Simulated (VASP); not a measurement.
Runs of VASP 6.6.1 on SrO. The structure is that of space group Fm-3m (No. 225), or close to it. The cells are those of the table. 

| level | cell | share of exact exchange | screening parameter | gap on the mesh (eV) | pressure (GPa) |
| --- | --- | --- | --- | --- | --- |
| PBEsol-based global hybrid with 25 % exact exchange | a = 3.629 Å, angles 60.0°, 2 atoms | 0.25 | - | 5.59 | -1.2 |
| PBEsol-based global hybrid with 25 % exact exchange | a = 3.608 Å, angles 60.0°, 2 atoms | 0.25 | - | 5.59 | 0.6 |
| r2SCAN0 | a = 3.629 Å, angles 60.0°, 2 atoms | 0.25 | - | (a) | (b) |
| PBEsol-based screened hybrid with 25 % exact exchange | a = 3.608 Å, angles 60.0°, 2 atoms | 0.25 | 0.207 1/Å | 4.83 | 0.6 |
| r2SCANh | a = 3.629 Å, angles 60.0°, 2 atoms | 0.1 | - | 4.75 | 1.6 |

Alike in all rows: task single point; potentials or basis VASP PAW PBE potentials, release 64 (Sr_sv, O); no spin polarisation; k mesh 5 × 5 × 5; cutoff (eV) 520; smearing fermi-dirac 0.05 eV.

**Question.** Estimate the missing entries.

**Answer.** (a) 6.01; (b) 0.7.

Caveats: all runs use coarse meshes; the PAW data sets were made with another functional, which shifts forces and pressure a little; an odd mesh through Γ misses points on the zone boundary, where band edges can lie.

A k mesh can miss the band edges, and the runs leave out spin-orbit coupling on Sr.

Time and hardware: 5 timed runs behind this (inputs of 2 atoms) took 9.6 to 15 min of wall time each (median 12 min), on one MPI rank of Intel Xeon Platinum 8259CL (Skylake/Cascade Lake) or Intel Xeon Platinum 8559C (Emerald Rapids). Of these: r2SCANh single point, 11 min; r2SCAN0 single point, 12 min. Each time covers all that its run computed. The hosts were shared with other jobs, which can slow a run.
